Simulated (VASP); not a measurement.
Runs of VASP 6.6.1 on Be. The structure is that of space group P6/mmm (No. 191), or close to it. The cells are those of the table. This isn't the form of Be at room conditions, which is hcp.

```csv
cell,gap on the mesh (eV),pressure (GPa)
"a = 3.663, b = 3.663, c = 2.250 Å, angles 90.0, 90.0, 120.0°, 3 atoms",none,-7.8
"a = 3.522, b = 3.522, c = 2.163 Å, angles 90.0, 90.0, 120.0°, 3 atoms",none,(b)
"a = 3.708, b = 3.708, c = 2.277 Å, angles 90.0, 90.0, 120.0°, 3 atoms",none,-10.9
"a = 3.618, b = 3.618, c = 2.221 Å, angles 90.0, 90.0, 120.0°, 3 atoms",none,-4.1
"a = 3.422, b = 3.422, c = 2.101 Å, angles 90.0, 90.0, 120.0°, 3 atoms",none,(a)
"a = 3.571, b = 3.571, c = 2.193 Å, angles 90.0, 90.0, 120.0°, 3 atoms",none,0.2
```

Alike in all rows: task single point; level r2SCAN; potentials or basis VASP PAW PBE potentials, release 64 (Be); no spin polarisation; k mesh 11 × 11 × 16; cutoff (eV) 520; smearing fermi-dirac 0.1 eV.

**Question.** Estimate the missing entries.

**Answer.** (a) 18.7; (b) 5.3.

Caveats: the PAW data sets were made with another functional, which shifts forces and pressure a little; the cell stands under tension (at least some runs); the cell stands under pressure (at least some runs).

A gap of «none» marks levels without a gap at the run's occupations.

Time and hardware: 6 timed runs behind this (r2SCAN single point; inputs of 3 atoms) took 51 to 86 s of wall time each (median 70 s), on one MPI rank of various AMD EPYC and Intel Xeon processors. Launch command: `mpirun -np 1 vasp_std > vasp.out`. The hosts were shared with other jobs, which can slow a run.
